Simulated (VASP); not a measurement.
# Tl3BiO4 (I-43m) in VASP: single point with PBE

Aim: the single point of Tl3BiO4 with PBE.

Program: VASP 6.6.1. These are calculated values, not measurements. Logs are shortened: lines on timing, memory, paths and dates and some standing lists are left out, and cuts for length are marked.

**1. The cell of the first run**

It takes space group I-43m (No. 217, cubic). Conventional cell: a = 7.065 Å, b = 7.065 Å, c = 7.065 Å, α = 90.00°, β = 90.00°, γ = 90.00°. Within 3.8 Å of Tl (site symmetry -42m) lie 8 O at 2.88 to 3.53 Å and 4 Tl at 3.53 Å and 2 Bi at 3.53 Å. Bi (site symmetry -43m) has 4 O at 2.04 Å within 2.7 Å. Within 2.7 Å of O (site symmetry 3m) lie 1 Bi at 2.04 Å.

**2. Single point, PBE**

INCAR

```
SYSTEM = Tl3BiO4
ALGO = Normal ; EDIFF = 1E-6
ENCUT = 1340 ; GGA = PE
GGA_COMPAT = .False. ; ISIF = 2
ISMEAR = 0 ; LASPH = .True.
LCHARG = .True. ; LELF = .True.
LREAL = .False. ; LVHAR = .True.
LWAVE = .False. ; NBANDS = 49
NELM = 120 ; PREC = Accurate
SIGMA = 0.02
```

KPOINTS

```
k-points
0
Gamma
  6 6 6
  0 0 0
```

POSCAR

```
Tl3BiO4
1.0
   -3.5325237069      3.5325237069      3.5325237069
    3.5325237069     -3.5325237069      3.5325237069
    3.5325237069      3.5325237069     -3.5325237069
Tl Bi O
3 1 4
Direct
    0.5000000000      0.5000000000      0.0000000000
    0.0000000000      0.5000000000      0.5000000000
    0.5000000000      0.0000000000      0.5000000000
    0.0000000000      0.0000000000      0.0000000000
    0.3329133414      0.0000000000      0.0000000000
    0.0000000000      0.0000000000      0.3329133414
    0.6670866586      0.6670866586      0.6670866586
    0.0000000000      0.3329133414      0.0000000000
```

Potentials or basis: VASP PAW PBE potentials, release 64 (Tl_d, Bi_d, O_h).

The run is started by

```
cat potpaw_PBE.64/Tl_d/POTCAR potpaw_PBE.64/Bi_d/POTCAR potpaw_PBE.64/O_h/POTCAR > POTCAR
mpirun -np 1 vasp_std > vasp.out
```

OUTCAR:

```text
SYSTEM = Tl3BiO4
   EDIFF = 1E-6
   ENCUT = 1340
   GGA = PE
   ISIF = 2
   ISMEAR = 0
   LASPH = .True.
   LREAL = .False.
   NELM = 120
   PREC = Accurate

 ion  position               nearest neighbor table
   1  0.500  0.500  0.000-   2 3.53   3 3.53   4 3.53   3 3.53   2 3.53   4 3.53
   2  0.000  0.500  0.500-   1 3.53   3 3.53   4 3.53   4 3.53   1 3.53   3 3.53
   3  0.500  0.000  0.500-   1 3.53   2 3.53   4 3.53   1 3.53   4 3.53   2 3.53
   4  0.000  0.000  0.000-   5 2.04   6 2.04   7 2.04   8 2.04   2 3.53   3 3.53   1 3.53   2 3.53
                             3 3.53   1 3.53
   5  0.333  0.000  0.000-   4 2.04
   6  0.000  0.000  0.333-   4 2.04
   7  0.667  0.667  0.667-   4 2.04
   8  0.000  0.333  0.000-   4 2.04

  LATTYP: Found a body centered cubic cell.
 ALAT       =     7.0650474138

  Lattice vectors:

 A1 = (  -3.5325237069,   3.5325237069,   3.5325237069)
 A2 = (   3.5325237069,  -3.5325237069,   3.5325237069)
 A3 = (   3.5325237069,   3.5325237069,  -3.5325237069)

Analysis of symmetry for initial positions (statically):
=====================================================================
 Subroutine PRICEL returns:
 Original cell was already a primitive cell.

 Routine SETGRP: Setting up the symmetry group for a
 body centered cubic supercell.

 Subroutine GETGRP returns: Found 24 space group operations
 (whereof 24 operations were pure point group operations)
 out of a pool of 48 trial point group operations.

The static configuration has the point symmetry T_d .

Analysis of symmetry for dynamics (positions and initial velocities):
=====================================================================
 Subroutine PRICEL returns:
 Original cell was already a primitive cell.

 Routine SETGRP: Setting up the symmetry group for a
 body centered cubic supercell.

 Subroutine GETGRP returns: Found 24 space group operations
 (whereof 24 operations were pure point group operations)
 out of a pool of 48 trial point group operations.

The dynamic configuration has the point symmetry T_d .

 Subroutine INISYM returns: Found 24 space group operations
 (whereof 24 operations are pure point group operations),
 and found     1 'primitive' translations

----------------------------------------------------------------------------------------

                                     Primitive cell

  volume of cell :     176.3255
[... 97 lines left out ...]
   NFREE  =      0    steps in history (QN), initial steepest desc. (CG)
   ISIF   =      2    stress and relaxation
   ISYM   =      2    0-nonsym 1-usesym 2-fastsym
   POTIM  = 0.5000    time-step for ionic-motion
   TEBEG  =    0.0;   TEEND  =   0.0 temperature during run
   PSTRESS=    0.0 pullay stress
   NELECT =      78.0000    total number of electrons
   NUPDOWN=      -1.0000    fix difference up-down
   EMIN   =  10.00;   EMAX   =-10.00  energy-range for DOS
   EFERMI =   0.00;   METHOD = LEGACY
   ISMEAR =     0;   SIGMA  =   0.02  broadening in eV -4-tet -1-fermi 0-gaus
   EFERMI_NEDOS =   21; number of points for ismear=-14 and -15
   IALGO  =     38    algorithm
   IMIX   =      4    mixing-type and parameters
     AMIX     =   0.40;   BMIX     =  1.00
     AMIX_MAG =   1.60;   BMIX_MAG =  1.00
  volume/ion in A,a.u.               =      22.04       148.74
  Fermi-wavevector in a.u.,A,eV,Ry     =   1.247387  2.357220 21.170323  1.555975
  Thomas-Fermi vector in A             =   2.381522
   LORBIT       =      0    0 simple, 1 ext, 2 COOP (PROOUT), +10 PAW based schemes
   GGA     = PE    functional components
   LHFCALC =     F    Hartree Fock is set to
   AEXX    =    0.0000 exact exchange contribution
   IVDW    =     0    specifies the selected vdW correction
   LEPSILON=     F    determine dielectric tensor
   LRPA    =     F    only Hartree local field effects (RPA)
 non-spin polarized calculation
 Gauss-broadening in eV      SIGMA  =   0.02
  energy-cutoff  :     1340.00
  volume of cell :      176.33
 maximum number of plane-waves:     19702
 NGX is ok and might be reduce to    80

 number of electron      77.9999998 magnetization

 Free energy of the ion-electron system (eV)
  ---------------------------------------------------
  ext. energy  EPLUGINS =         0.00000000
  ---------------------------------------------------
  free energy    TOTEN  =       -35.03495214 eV

  energy without entropy =      -35.03495214  energy(sigma->0) =      -35.03495214

 E-fermi :   3.3539     XC(G=0):  -9.2868

 val. band max:        3.2694301654   @ k =   0.5000   0.5000   0.5000
 cond. band min:       4.5214986794   @ k =   0.3333   0.1667   0.1667
 fundamental gap:      1.2520685141
 Fermi energy:         3.3539147477

 k-point     1 :       0.0000    0.0000    0.0000
  band No.  band energies     occupation
      1     -19.2319      2.00000
      2     -19.2319      2.00000
      3     -19.2319      2.00000
      4     -18.8954      2.00000
      5     -18.8954      2.00000
      6     -14.3790      2.00000
[... 821 lines left out ...]
     48      11.1697      0.00000
     49      11.1697      0.00000

------------------------ aborting loop because EDIFF is reached ----------------------------------------

  FORCE on cell =-STRESS in cart. coord.  units (eV):
  Direction    XX          YY          ZZ          XY          YZ          ZX
  --------------------------------------------------------------------------------------
  -------------------------------------------------------------------------------------
  Total       -0.0113524     -0.0113524     -0.0113524      0.0000000      0.0000000     -0.0000000
  in kB       -0.1031528     -0.1031528     -0.1031528      0.0000000      0.0000000     -0.0000000
  external PRESSURE =      -0.1031528 kB  Pullay stress =       0.0000000 kB

 VOLUME and BASIS-vectors are now :
 -----------------------------------------------------------------------------
  energy-cutoff  :     1340.00
  volume of cell :      176.33
      direct lattice vectors                 reciprocal lattice vectors
    -3.532523707  3.532523707  3.532523707     0.000000000  0.141541867  0.141541867
     3.532523707 -3.532523707  3.532523707     0.141541867  0.000000000  0.141541867
     3.532523707  3.532523707 -3.532523707     0.141541867  0.141541867  0.000000000

 POSITION                                       TOTAL-FORCE (eV/Angst)
 -----------------------------------------------------------------------------------
      0.00000      0.00000      3.53252        -0.000000      0.000000      0.000000
      3.53252      0.00000      0.00000        -0.000000      0.000000      0.000000
      0.00000      3.53252      0.00000        -0.000000      0.000000      0.000000
      0.00000      0.00000      0.00000        -0.000000      0.000000      0.000000
     -1.17602      1.17602      1.17602        -0.026740      0.026740      0.026740
      1.17602      1.17602     -1.17602         0.026740      0.026740     -0.026740
      2.35650      2.35650      2.35650        -0.026740     -0.026740     -0.026740
      1.17602     -1.17602      1.17602         0.026740     -0.026740      0.026740
 -----------------------------------------------------------------------------------
    total drift:                                0.000000      0.000000      0.000000

  FREE ENERGIE OF THE ION-ELECTRON SYSTEM (eV)
  ---------------------------------------------------
  free  energy   TOTEN  =       -35.0349521433 eV

  energy  without entropy=      -35.0349521433  energy(sigma->0) =      -35.03495214
```

Wall time 24 min (1 thread of Intel Xeon Platinum 8259CL at 2.50GHz (Skylake/Cascade Lake), shared host); peak memory 1.2 GiB.

What came out:

| Property | Result |
| --- | --- |
| Free energy | -35.0350 eV |
| Pressure | 0.0 GPa |
| Largest force | 0.046 eV/Å |
| Band gap on the k mesh | 1.25 eV (least direct gap 1.65 eV) |

Forces in eV/Å, atoms in the order of the input:
```
Tl   0.000  0.000  0.000
Tl   0.000  0.000  0.000
Tl   0.000  0.000  0.000
Bi   0.000  0.000  0.000
O   -0.027  0.027  0.027
O    0.027  0.027 -0.027
O   -0.027 -0.027 -0.027
O    0.027 -0.027  0.027
```

Caveat: spin-orbit coupling is left out, which moves the levels of the heavy elements. A k mesh can miss the band edges.
